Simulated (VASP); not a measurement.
Input of a VASP 6.6.1 run:

File INCAR:

```
PREC = Accurate ; ENCUT = 520
EDIFF = 1E-6 ; ISMEAR = 0
SIGMA = 0.1 ; LREAL = Auto
LASPH = T ; NELM = 80
ALGO = Normal ; ISIF = 2
LWAVE = F ; LCHARG = F
LDIPOL = T ; IDIPOL = 3
DIPOL = 0.5 0.5 0.290 ; GGA = PE
IVDW = 12 ; NBANDS = 120
```

KPOINTS

```
Automatic mesh
0
Gamma
  5 5 1
```

The input POSCAR:

```
Ti12HN12
1.0
    5.9473589866      0.0000000000      0.0000000000
    0.0000000000      5.9473589866      0.0000000000
    0.0000000000      0.0000000000     21.6533569277
Ti N H
12 12 1
Direct
    0.2500000000      0.2500000000      0.1847288628
    0.2500000000      0.7500000000      0.1847288628
    0.7500000000      0.2500000000      0.1847288628
    0.7500000000      0.7500000000      0.1847288628
    0.0000000000      0.0000000000      0.2801771125
    0.0000000000      0.5000000000      0.2801771125
    0.5000000000      0.0000000000      0.2801771125
    0.5000000000      0.5000000000      0.2801771125
    0.2500000000      0.2500000000      0.3715894834
    0.2500000000      0.7500000000      0.3715894834
    0.7500000000      0.2500000000      0.3715894834
    0.7500000000      0.7500000000      0.3715894834
    0.0000000000      0.0000000000      0.1847288628
    0.0000000000      0.5000000000      0.1847288628
    0.5000000000      0.0000000000      0.1847288628
    0.5000000000      0.5000000000      0.1847288628
    0.2500000000      0.2500000000      0.2786780157
    0.2500000000      0.7500000000      0.2786780157
    0.7500000000      0.2500000000      0.2786780157
    0.7500000000      0.7500000000      0.2786780157
    0.0000000000      0.0000000000      0.3811583098
    0.0000000000      0.5000000000      0.3811583098
    0.5000000000      0.0000000000      0.3811583098
    0.5000000000      0.5000000000      0.3811583098
    0.2500000000      0.2500000000      0.5381778431
```

Potentials or basis: VASP PAW PBE potentials, release 64 (Ti_sv, N, H).

Run with:

```bash
$ cat potpaw_PBE.64/Ti_sv/POTCAR potpaw_PBE.64/N/POTCAR potpaw_PBE.64/H/POTCAR > POTCAR
$ mpirun -np 1 vasp_std > vasp.out
```

Problem. Estimate the dispersion energy per atom.

Solution. -0.308 eV.

Problem. Estimate the band gap on the k mesh.

Solution. Zero (an odd number of electrons rules out a gap without spin polarisation).

Problem. Estimate the largest force.

Solution. 1.847 eV/Å.

Forces on the atoms (eV/Å):
```
Ti   0.000  0.000  1.700
Ti   0.000  0.000  1.805
Ti   0.000  0.000  1.805
Ti   0.000  0.000  1.847
Ti  -0.006 -0.006  0.026
Ti  -0.006  0.006  0.026
Ti   0.006 -0.006  0.026
Ti   0.006  0.006  0.026
Ti   0.000  0.000  1.209
Ti   0.000  0.000  0.529
Ti   0.000  0.000  0.529
Ti   0.000  0.000  0.391
N    0.001  0.001 -1.834
N    0.001 -0.001 -1.834
N   -0.001  0.001 -1.834
N   -0.001 -0.001 -1.834
N    0.000  0.000 -0.094
N    0.000  0.000 -0.056
N    0.000  0.000 -0.056
N    0.000  0.000 -0.067
N   -0.044 -0.044 -0.430
N   -0.044  0.044 -0.430
N    0.044 -0.044 -0.430
N    0.044  0.044 -0.430
H    0.000  0.000 -0.590
```

Caveat: an odd number of electrons without spin polarisation forces a metal; a magnetic or distorted state may lie lower.

Timing: the PBE+D3(BJ) single point behind this (25 atoms in its input) took 49 min of wall time on one MPI rank of Intel Xeon Platinum 8259CL (Skylake/Cascade Lake). The host was shared with other jobs, which can slow a run.
